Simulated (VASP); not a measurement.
# Si (I4_1/amd) in VASP: relaxation of cell and atoms with PBE

Aim: the relaxation of cell and atoms of Si with PBE.

Program: VASP 6.6.1. These are calculated values, not measurements. Logs are shortened: lines on timing, memory, paths and dates and some standing lists are left out, and cuts for length are marked.

### Step 1. The cell of the first run

It takes space group I4_1/amd (No. 141, tetragonal). The conventional cell has a = 4.584 Å, b = 4.584 Å, c = 2.473 Å, α = 90.00°, β = 90.00°, γ = 90.00°. Si (site symmetry -4m2) has 10 Si at 2.37 to 2.95 Å within 3.1 Å.

### Step 2. Relaxation of cell and atoms, PBE, target pressure 26 GPa, at which the enthalpy is minimised

Input file INCAR:

```
SYSTEM = Si
  PREC = Accurate
  ENCUT = 600
  EDIFF = 1E-6
  ISMEAR = -1
  SIGMA = 0.1
  LREAL = .False.
  LASPH = .True.
  NELM = 100
  ALGO = Normal
  ISIF = 3
  LWAVE = .False.
  LCHARG = .False.
  GGA = PE
  IBRION = 2
  NSW = 32
  EDIFFG = -0.005
  PSTRESS = 260.0
```

Input file KPOINTS:

```
regular mesh
0
Gamma
  17 17 17
  0 0 0
```

Input file POSCAR:

```
Si
1.0
   -2.2919425701      2.2919425701      1.2363314490
    2.2919425701     -2.2919425701      1.2363314490
    2.2919425701      2.2919425701     -1.2363314490
Si
2
Direct
   -0.3750000000     -0.1250000000     -0.2500000000
    0.3750000000      0.1250000000      0.2500000000
```

Potentials or basis: VASP PAW PBE potentials, release 64 (Si).

The run is started by

```
cat potpaw_PBE.64/Si/POTCAR > POTCAR
mpirun -np 1 vasp_std > vasp.out
```

OUTCAR:

```text
SYSTEM = Si
   PREC = Accurate
   ENCUT = 600
   EDIFF = 1E-6
   ISMEAR = -1
   LREAL = .False.
   LASPH = .True.
   NELM = 100
   ISIF = 3
   GGA = PE
   IBRION = 2
   NSW = 32
   EDIFFG = -0.005
   PSTRESS = 260.0

 ion  position               nearest neighbor table
   1  0.625  0.875  0.750-   2 2.37   2 2.37   2 2.37   2 2.37   2 2.95   2 2.95   2 2.95   2 2.95

   2  0.375  0.125  0.250-   1 2.37   1 2.37   1 2.37   1 2.37   1 2.95   1 2.95   1 2.95   1 2.95

  LATTYP: Found a body centered tetragonal cell.
 ALAT       =     4.5838851402
 C/A-ratio  =     0.5394251432

  Lattice vectors:

 A1 = (  -2.2919425701,   2.2919425701,   1.2363314490)
 A2 = (   2.2919425701,  -2.2919425701,   1.2363314490)
 A3 = (   2.2919425701,   2.2919425701,  -1.2363314490)

Analysis of symmetry for initial positions (statically):
=====================================================================
 Subroutine PRICEL returns:
 Original cell was already a primitive cell.

 Routine SETGRP: Setting up the symmetry group for a
 body centered tetragonal supercell.

 Subroutine GETGRP returns: Found 16 space group operations
 (whereof  4 operations were pure point group operations)
 out of a pool of 16 trial point group operations.

The static configuration has the point symmetry C_2h.
 The point group associated with its full space group is D_4h.

Analysis of symmetry for dynamics (positions and initial velocities):
=====================================================================
 Subroutine PRICEL returns:
 Original cell was already a primitive cell.

 Routine SETGRP: Setting up the symmetry group for a
 body centered tetragonal supercell.

 Subroutine GETGRP returns: Found 16 space group operations
 (whereof  4 operations were pure point group operations)
 out of a pool of 16 trial point group operations.

The dynamic configuration has the point symmetry C_2h.
 The point group associated with its full space group is D_4h.

 Subroutine INISYM returns: Found 16 space group operations
 (whereof  4 operations are pure point group operations),
 and found     1 'primitive' translations

----------------------------------------------------------------------------------------

                                     Primitive cell

  volume of cell :      25.9778

  direct lattice vectors                    reciprocal lattice vectors
    -2.291942570  2.291942570  1.236331449     0.000000000  0.218155554  0.404422293
     2.291942570 -2.291942570  1.236331449     0.218155554  0.000000000  0.404422293
     2.291942570  2.291942570 -1.236331449     0.218155554  0.218155554  0.000000000

  length of vectors
     3.469080129  3.469080129  3.469080129     0.459509779  0.459509779  0.308518542

  position of ions in fractional coordinates (direct lattice)
     0.625000000  0.875000000  0.750000000
     0.375000000  0.125000000  0.250000000

  ion indices of the primitive-cell ions
   primitive index   ion index
                 1           1
                 2           2

----------------------------------------------------------------------------------------

 KPOINTS: regular mesh

Automatic generation of k-mesh.
 Grid dimensions read from file:
 generate k-points for:   17   17   17

 Generating k-lattice:

  Cartesian coordinates                     Fractional coordinates (reciprocal lattice)
     0.000000000  0.012832680  0.023789547     0.058823529  0.000000000  0.000000000
     0.012832680  0.000000000  0.023789547     0.000000000  0.058823529  0.000000000
     0.012832680  0.012832680  0.000000000     0.000000000  0.000000000  0.058823529

  Length of vectors
     0.027029987  0.027029987  0.018148150

  Shift w.r.t. Gamma in fractional coordinates (k-lattice)
     0.000000000  0.000000000  0.000000000

 Subroutine IBZKPT returns following result:
 ===========================================

 Found    405 irreducible k-points:

 Following reciprocal coordinates:
            Coordinates               Weight
  0.000000  0.000000  0.000000      1.000000
  0.058824 -0.000000  0.000000      8.000000
  0.117647  0.000000 -0.000000      8.000000
  0.176471  0.000000  0.000000      8.000000
  0.235294  0.000000 -0.000000      8.000000
  0.294118  0.000000  0.000000      8.000000
[... 16 lines left out ...]
 -0.176471  0.058824 -0.000000     16.000000
 -0.117647  0.058824  0.000000     16.000000
 [... further k-points ...]
   k-points           NKPTS =    405   k-points in BZ     NKDIM =    405   number of bands    NBANDS=      8
   number of dos      NEDOS =    301   number of ions     NIONS =      2
   total plane-waves  NPLWV =  21952
   dimension x,y,z NGX =    28 NGY =   28 NGZ =   28
   dimension x,y,z NGXF=    56 NGYF=   56 NGZF=   56
   ions per type =               2
   NGX,Y,Z   is equivalent  to a cutoff of  13.42, 13.42, 13.42 a.u.
   NGXF,Y,Z  is equivalent  to a cutoff of  26.84, 26.84, 26.84 a.u.
 SYSTEM =  Si
   PREC   = accura    normal or accurate (medium, high low for compatibility)
   ISTART =      0    job   : 0-new  1-cont  2-samecut
   ICHARG =      2    charge: 1-file 2-atom 10-const
   ISPIN  =      1    spin polarized calculation?
   LNONCOLLINEAR =      F non collinear calculations
   LSORBIT =      F    spin-orbit coupling
   LASPH  =      T    aspherical Exc in radial PAW
   ENCUT  =  600.0 eV  44.10 Ry    6.64 a.u.   6.93  6.93  6.93*2*pi/ulx,y,z
   NELM   =    100;   NELMIN=  2; NELMDL= -5     # of ELM steps
   EDIFF  = 0.1E-05   stopping-criterion for ELM
   LREAL  =      F    real-space projection
   EDIFFG = -.5E-02   stopping-criterion for IOM
   NSW    =     32    number of steps for IOM
   IBRION =      2    ionic relax: 0-MD 1-quasi-New 2-CG
   NFREE  =      1    steps in history (QN), initial steepest desc. (CG)
   ISIF   =      3    stress and relaxation
   ISYM   =      2    0-nonsym 1-usesym 2-fastsym
   POTIM  = 0.5000    time-step for ionic-motion
   TEBEG  =    0.0;   TEEND  =   0.0 temperature during run
   PSTRESS=  260.0 pullay stress
   NELECT =       8.0000    total number of electrons
   NUPDOWN=      -1.0000    fix difference up-down
   EMIN   =  10.00;   EMAX   =-10.00  energy-range for DOS
   EFERMI =   0.00;   METHOD = LEGACY
   ISMEAR =    -1;   SIGMA  =   0.10  broadening in eV -4-tet -1-fermi 0-gaus
   EFERMI_NEDOS =   21; number of points for ismear=-14 and -15
   IALGO  =     38    algorithm
   IMIX   =      4    mixing-type and parameters
     AMIX     =   0.40;   BMIX     =  1.00
     AMIX_MAG =   1.60;   BMIX_MAG =  1.00
  volume/ion in A,a.u.               =      12.99        87.65
  Fermi-wavevector in a.u.,A,eV,Ry     =   1.105530  2.089150 16.629007  1.222198
  Thomas-Fermi vector in A             =   2.242019
   LORBIT       =      0    0 simple, 1 ext, 2 COOP (PROOUT), +10 PAW based schemes
   GGA     = PE    functional components
   LHFCALC =     F    Hartree Fock is set to
   AEXX    =    0.0000 exact exchange contribution
   IVDW    =     0    specifies the selected vdW correction
   LEPSILON=     F    determine dielectric tensor
   LRPA    =     F    only Hartree local field effects (RPA)
 conjugate gradient relaxation of ions
 non-spin polarized calculation
  energy-cutoff  :      600.00
  volume of cell :       25.98
 maximum number of plane-waves:       879
   NGX = 13   NGY = 13   NGZ = 13

--------------------------------------- Ionic step        1  -------------------------------------------

 number of electron       8.0000000 magnetization

 Free energy of the ion-electron system (eV)
  ---------------------------------------------------
  ext. energy  EPLUGINS =         0.00000000
  ---------------------------------------------------
  free energy    TOTEN  =        -9.95229830 eV

  energy without entropy =       -9.93124066  energy(sigma->0) =       -9.94176948

------------------------ aborting loop because EDIFF is reached ----------------------------------------

  FORCE on cell =-STRESS in cart. coord.  units (eV):
  Direction    XX          YY          ZZ          XY          YZ          ZX
  --------------------------------------------------------------------------------------
  -------------------------------------------------------------------------------------
  Total        4.1957637      4.1957637      4.2008082     -0.0000000     -0.0000000      0.0000000
  in kB      258.7731603    258.7731603    259.0842806     -0.0000000     -0.0000000      0.0000000
  external PRESSURE =      -1.1231329 kB  Pullay stress =     260.0000000 kB
[... 61 lines left out ...]
  enthalpy is  TOTEN    =        -5.7366381372 eV   P V=        4.2101027989

--------------------------------------- Ionic step        3  -------------------------------------------

 number of electron       8.0000000 magnetization

 Free energy of the ion-electron system (eV)
  ---------------------------------------------------
  ext. energy  EPLUGINS =         0.00000000
  ---------------------------------------------------
  free energy    TOTEN  =        -9.95006633 eV

  energy without entropy =       -9.92901120  energy(sigma->0) =       -9.93953877

 E-fermi :  11.3267     XC(G=0): -11.5639

 val. band max:       11.3145913876   @ k =  -0.2353   0.2353   0.0000
 cond. band min:      11.3321382051   @ k =  -0.0588  -0.1765   0.0588
 fundamental gap:      0.0175468174
 Fermi energy:        11.3267272896

 k-point     1 :       0.0000    0.0000    0.0000
  band No.  band energies     occupation
      1      -3.9112      2.00000
      2       8.3246      2.00000
      3       8.3246      2.00000
      4       9.4690      2.00000
      5      12.0822      0.00105
      6      19.3396      0.00000
      7      21.4006      0.00000
      8      21.4006      0.00000
[... 243 lines left out ...]
 k-point    24 :      -0.1176    0.0588    0.0000
  band No.  band energies     occupation
      1      -3.7103      2.00000
      2       7.0150      2.00000
      3       8.2875      2.00000
      4      10.5615      1.99905
      5      13.0249      0.00000
      6      17.9911      0.00000
      7      19.9171      0.00000
      8      21.1214      0.00000

 [... further k-points ...]

------------------------ aborting loop because EDIFF is reached ----------------------------------------

  FORCE on cell =-STRESS in cart. coord.  units (eV):
  Direction    XX          YY          ZZ          XY          YZ          ZX
  --------------------------------------------------------------------------------------
  -------------------------------------------------------------------------------------
  Total        4.2129710      4.2129710      4.2152925      0.0000000      0.0000000      0.0000000
  in kB      259.9724152    259.9724152    260.1156694      0.0000000      0.0000000      0.0000000
  external PRESSURE =       0.0201666 kB  Pullay stress =     260.0000000 kB
[... 17 lines left out ...]
  FREE ENERGIE OF THE ION-ELECTRON SYSTEM (eV)
  ---------------------------------------------------
  free  energy   TOTEN  =        -9.9500663311 eV

  energy  without entropy=       -9.9290111997  energy(sigma->0) =       -9.93953877

  enthalpy is  TOTEN    =        -5.7366482952 eV   P V=        4.2134180359

 reached required accuracy - stopping structural energy minimisation
```

It took 90 s on 1 thread of AMD EPYC 9R45 (Zen 5), shared host; peak memory 0.19 GiB.

Results:

```
Free energy                                                : -9.9501 eV
Relaxed volume                                             : 12.98 Å³/atom
Relaxed cell                                               : a = 3.468 Å, b = 3.468 Å, c = 3.468 Å, α = 97.30°, β = 97.30°, γ = 138.24°
Space group after relaxing (to 0.1 Å)                      : I4_1/amd (No. 141)
Energy change on relaxing (the run minimises the enthalpy) : +1.1 meV/atom
Ionic steps                                                : 3
Pressure after relaxing                                    : 26.0 GPa
Band gap on the k mesh                                     : zero (bands 4 and 5 overlap by 7.13 eV)
```

Step by step:
| step | energy change (eV) | largest force (eV/Å) | pressure (GPa) | volume (Å³) |
| --- | --- | --- | --- | --- |
| 1 | 0.0000 | 0.0000 | 25.89 | 25.98 |
| 2 | 0.0056 | 0.0000 | 26.17 | 25.94 |
| 3 | 0.0022 | 0.0000 | 26.00 | 25.96 |

Final structure:
```cif
data_structure
_symmetry_space_group_name_H-M 'P 1'
_symmetry_Int_Tables_number 1
_cell_length_a 3.4684
_cell_length_b 3.4684
_cell_length_c 3.4684
_cell_angle_alpha 97.298
_cell_angle_beta 97.298
_cell_angle_gamma 138.241
_cell_volume 25.96
loop_
_atom_site_label
_atom_site_type_symbol
_atom_site_fract_x
_atom_site_fract_y
_atom_site_fract_z
_atom_site_occupancy
Si1 Si 0.62500 0.87500 0.75000 1
Si2 Si 0.37500 0.12500 0.25000 1
```

Caveat: the cell is relaxed towards a set pressure, so the run minimises the enthalpy, not the energy.
